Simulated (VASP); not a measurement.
A run of VASP 6.6.1 is set up as follows.

Contents of INCAR:

```
  ALGO = Normal
  EDIFF = 1E-6
  ENCUT = 600
  GGA = PE
  GGA_COMPAT = False
  ISIF = 2
  ISMEAR = -1
  LASPH = True
  LCHARG = False
  LREAL = False
  LWAVE = False
  NBANDS = 24
  NELM = 120
  PREC = Accurate
  SIGMA = 0.05
```

KPOINTS

```
k-points
0
Gamma
  10 10 6
```

POSCAR

```
TiC
1.0
    2.6916928145      0.0000000000      0.0000000000
   -1.3458464072      2.3310743565      0.0000000000
    0.0000000000      0.0000000000      4.9475348165
Ti C
2 2
Direct
    0.0000000000      0.0000000000      0.0000000000
    0.0000000000      0.0000000000      0.5000000000
    0.3333333333      0.6666666667      0.2500000000
    0.6666666667      0.3333333333      0.7500000000
```

Potentials or basis: VASP PAW PBE potentials, release 64 (Ti_sv, C).

Run with:

```sh
$ cat potpaw_PBE.64/Ti_sv/POTCAR potpaw_PBE.64/C/POTCAR > POTCAR
$ mpirun -np 1 vasp_std > vasp.out
```

Predict the band gap on the k mesh.

zero (bands 16 and 17 overlap by 1.66 eV).

What does it give for the pressure?

140.5 GPa.

Stress tensor (GPa, compression positive):
```
140.50   0.00   0.00
  0.00 140.50   0.00
  0.00   0.00 140.42
```

Caveat: the cell stands under pressure.

The PBE single point behind this (4 atoms in its input) took 34 s on one MPI rank of Intel Xeon (Emerald Rapids). The host was shared with other jobs.
